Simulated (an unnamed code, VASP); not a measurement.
# Two plane-wave programs on HfS2

Contents of INCAR:

```
ALGO = Normal
DIPOL = 0.5 0.5 0.734
EDIFF = 1E-6
ENCUT = 400
GGA = PE
GGA_COMPAT = F
IDIPOL = 3
ISIF = 2
ISMEAR = 0
IVDW = 12
LASPH = T
LCHARG = F
LDIPOL = T
LREAL = F
LWAVE = F
NBANDS = 56
NELM = 120
NELMDL = -8
PREC = Accurate
SIGMA = 0.04
```

The input KPOINTS:

```
k-points
0
Gamma
  6 6 1
```

POSCAR

```
HfS2
1.0
    7.2357087372      0.0000000000      0.0000000000
   -3.6178543686      6.2663075808      0.0000000000
    0.0000000000      0.0000000000     31.2743398752
S Hf
8 4
Direct
    0.5488950247      0.3103101843      0.6865521971
    0.5468327046      0.8100135071      0.6865521971
    0.0471293818      0.3082478642      0.6865521971
    0.0476190370      0.8095238519      0.6873395588
    0.7142857037      0.1428571852      0.7818137215
    0.7144676267      0.6423468469      0.7808531991
    0.2135934424      0.1426752622      0.7808531991
    0.2147960420      0.6435494465      0.7808531991
    0.3838188258      0.9780262442      0.7353460723
    0.3809523704      0.4761905185      0.7348679394
    0.8791166447      0.9772212482      0.7353460723
    0.8799216407      0.4733240631      0.7353460723
```

Input for the unnamed code:

```yaml
crystal:
  lattice:
    - [7.2357087372, 0.0, 0.0]
    - [-3.6178543686, 6.2663075808, 0.0]
    - [0.0, 0.0, 31.2743398752]
  atoms:
    - { symbol: S, position: [0.5488950247, 0.3103101843, 0.6865521971] }
    - { symbol: S, position: [0.5468327046, 0.8100135071, 0.6865521971] }
    - { symbol: S, position: [0.0471293818, 0.3082478642, 0.6865521971] }
    - { symbol: S, position: [0.047619037, 0.8095238519, 0.6873395588] }
    - { symbol: Hf, position: [0.3838188258, 0.9780262442, 0.7353460723] }
    - { symbol: Hf, position: [0.3809523704, 0.4761905185, 0.7348679394] }
    - { symbol: Hf, position: [0.8791166447, 0.9772212482, 0.7353460723] }
    - { symbol: Hf, position: [0.8799216407, 0.4733240631, 0.7353460723] }
    - { symbol: S, position: [0.7142857037, 0.1428571852, 0.7818137215] }
    - { symbol: S, position: [0.7144676267, 0.6423468469, 0.7808531991] }
    - { symbol: S, position: [0.2135934424, 0.1426752622, 0.7808531991] }
    - { symbol: S, position: [0.214796042, 0.6435494465, 0.7808531991] }
basis:
  ecutwfc: 420
kpoints:
  mp_grid: { grid: [6, 6, 1] }
hamiltonian:
  xc: pbe
  dispersion: d3bj
  pseudopotentials: { kind: paw, paw: { folder: soft_1 } }
scf:
  occupations: { method: gaussian, width: 0.04 }
  n_extra_bands: 10
  max_iter: 160
output:
  forces: true
  eigenvalues: true
  write_density: true
  write_potential: true
  elf: true
  volumetric_format: npy
efield:
  axis: 3
  dipole_correction: true
```

Alike in both runs: task single point; functional PBE; dispersion D3(BJ); k mesh 6 × 6 × 1; occupations gaussian, width 0.04 eV; no spin polarisation.

|  | VASP | unnamed code |
| --- | --- | --- |
| version | VASP 6.6.1 | unnamed code |
| potentials or method | VASP PAW PBE potentials, release 64 (S, Hf_pv), cutoff 400 eV | scalar-relativistic, plane waves, PAW |
| valence electrons in the cell | 88 | 152 |

```tsv
	VASP	unnamed code	unnamed code less VASP
gap on the k mesh at the Fermi level (eV)	1.15	1.13	-0.014
least direct gap on the mesh (eV)	1.15	1.13	-0.014
rms of the force components (eV/Å)	0.337	0.325	-0.0122
```

VASP's potentials hold 88 valence electrons a cell and the unnamed code's 152, so a difference there can come from the potentials and not from the codes.

Neither program's run includes spin-orbit coupling.

Run times:

- unnamed code: 29 s of wall time on 8 threads of an Intel Xeon Platinum 8375C (Ice Lake), started by `dft run input.yaml --threads 8 --pin off --max-ram 24576MiB --backend cpu --events-out ev --progress --plain --runs-dir out`.

Each run was timed once on a host shared with other jobs, which can slow it. A time includes anything else that the run computed. The unnamed code was a development build.
